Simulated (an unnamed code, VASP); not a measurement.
# One calculation of Cd2HgSe3, two programs

```
Cd Hg Se
1.0
     4.40686    0.00000    0.00000
    -2.20343    3.81645    0.00000
     0.00000    0.00000   10.77350
Cd Hg Se
2 1 3
Direct
  0.00000 0.00000 0.00136
  0.66667 0.33333 0.33297
  0.33333 0.66667 0.66626
  0.66667 0.33333 0.08316
  0.33333 0.66667 0.41446
  0.00000 0.00000 0.75179
```

Alike in both runs: task relaxation of cell and atoms; functional PBE; k mesh 12 × 12 × 4; occupations gaussian, width 0.1 eV; no spin polarisation.

```csv
,VASP,unnamed code
version,VASP 6.6.1,unnamed code
potentials or method,"VASP PAW PBE potentials, release 64 (Cd, Hg, Se)","scalar-relativistic, plane waves, PAW"
plane-wave cutoff (eV),600,420
valence electrons in the cell,54,108
```

```csv
,VASP,unnamed code,unnamed code less VASP
"gap on the k mesh at the Fermi level, each at its own relaxed structure (eV)",none,none,-
relaxed volume (Å³/atom),30.18,30.05,-0.138
relaxed length of the cell vector where the two differ most in proportion (Å),4.406,4.399,-0.0067
```

A gap of «none» marks a metal or a gap that the smearing closes. VASP's potentials hold 54 valence electrons a cell and the unnamed code's 108, so a difference there can come from the potentials and not from the codes.

Spin-orbit coupling is off throughout.

Cost of the runs:

|  | VASP | unnamed code |
| --- | --- | --- |
| wall time | not given | 299 s |
| run on | 1 core | 1 thread |
| processor | Intel Xeon 6975P-C (Granite Rapids) | Intel Xeon at 2.7 GHz |
| launch command | `mpirun -np 1 vasp_std > vasp.out` | `dft run input.yaml --threads 1 --pin off --max-ram 2560MiB --backend cpu --events-out ev --progress --plain --runs-dir out` |

Each time is that of a single run on a host shared with other jobs, which can slow it. The unnamed code's time covers its whole relaxation, of 4 steps. The unnamed code was a development build.
